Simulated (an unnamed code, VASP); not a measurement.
**Ti2O: VASP beside the unnamed code**

File POSCAR:

```
Ti2O
1.0
    3.0875672489      0.0000000000      0.0000000000
   -1.5437836245      2.6739116735      0.0000000000
    0.0000000000      0.0000000000      4.8887404327
Ti O
2 1
Direct
    0.6666666667      0.3333333333      0.2707615662
    0.3333333333      0.6666666667      0.7292384338
    0.0000000000      0.0000000000      0.0000000000
```

INCAR.step1

```
SYSTEM = Ti2O
  PREC = Accurate
  ENCUT = 660
  ISMEAR = 0
  SIGMA = 0.15
  LREAL = .False.
  LASPH = .True.
  NELM = 200
  LMAXMIX = 4
  LDAU = .True.
  LDAUTYPE = 2
  LDAUL = 2 -1
  LDAUU = 4 0
  LDAUJ = 0 0
  NBANDS = 22
  GGA = PE
  ALGO = Normal
  EDIFF = 1E-5
  LWAVE = .True.
  LCHARG = .False.
  GGA_COMPAT = .False.
```

The input INCAR.step2:

```
SYSTEM = Ti2O
  PREC = Accurate
  ENCUT = 660
  EDIFF = 1E-6
  ISMEAR = 0
  SIGMA = 0.15
  LREAL = .False.
  LASPH = .True.
  NELM = 200
  ALGO = Normal
  ISIF = 2
  LWAVE = .False.
  LCHARG = .False.
  LMAXMIX = 4
  LDAU = .True.
  LDAUTYPE = 2
  LDAUL = 2 -1
  LDAUU = 4 0
  LDAUJ = 0 0
  LDAUPRINT = 1
  METAGGA = R2SCAN
  LMIXTAU = .True.
  NBANDS = 22
  ISTART = 1
  GGA_COMPAT = .False.
```

KPOINTS

```
Automatic mesh
0
Gamma
  18 18 10
  0 0 0
```

Input for the unnamed code:

```yaml
crystal:
  lattice:
    - [3.0875672489, 0.0, 0.0]
    - [-1.5437836245, 2.6739116735, 0.0]
    - [0.0, 0.0, 4.8887404327]
  atoms:
    - { symbol: Ti, position: [0.6666666667, 0.3333333333, 0.2707615662] }
    - { symbol: Ti, position: [0.3333333333, 0.6666666667, 0.7292384338] }
    - { symbol: O, position: [0.0, 0.0, 0.0] }
basis:
  ecutwfc: 500
kpoints:
  mp_grid: { grid: [18, 18, 10] }
hamiltonian:
  xc: r2scan
  hubbard: { sites: [{ species: Ti, l: d, u_eff: 4.0 }] }
scf:
  occupations: { method: gaussian, width: 0.15 }
output:
  forces: true
  stress: true
  eigenvalues: true
  write_density: true
  write_potential: true
  elf: true
  volumetric_format: npy
```

Change from the starting cell: strain +0.040 along x and y, +0.000 along z, atoms carried along.

Alike in both runs: task single point; functional r2SCAN; k mesh 18 × 18 × 10; occupations gaussian, width 0.15 eV; no spin polarisation; Hubbard terms Ti d U = 4.0 eV.

|  | VASP | unnamed code |
| --- | --- | --- |
| version | VASP 6.6.1 | unnamed code |
| potentials or method | VASP PAW PBE potentials, release 64 (Ti_sv, O) | scalar-relativistic, plane waves, PAW |
| plane-wave cutoff (eV) | 660 | 500 |
| valence electrons in the cell | 30 | 30 |

```csv
,VASP,unnamed code,unnamed code less VASP
gap on the k mesh at the Fermi level (eV),none,none,-
pressure (GPa),-8.8,-11.9,-3.10
"traceless stress, the component that is largest in VASP (GPa)",6.26,5.82,-0.442
rms of the force components (eV/Å),0.098,0.154,+0.0565
```

VASP's potentials were made for PBE, not for r2SCAN. The programs project onto different local orbitals, so the same U acts differently, and such runs can settle in different states. Atom by atom the forces differ by 0.056 eV/Å (rms over components). A gap of «none» marks a metal or a gap that the smearing closes. The unnamed code's warnings: filled band counts differ across k points.

How long it took:

- unnamed code: 15 s of wall time on 2 threads of an Intel Xeon 6975P-C (Granite Rapids), started by `dft run input.yaml --threads 2 --pin off --max-ram 5120MiB --backend cpu --events-out ev --progress --plain --runs-dir out`.

Each run was timed once on a shared host, so it is rough. A run may also have computed things that aren't shown. The unnamed code was a development build. These times show the scale of the cost.
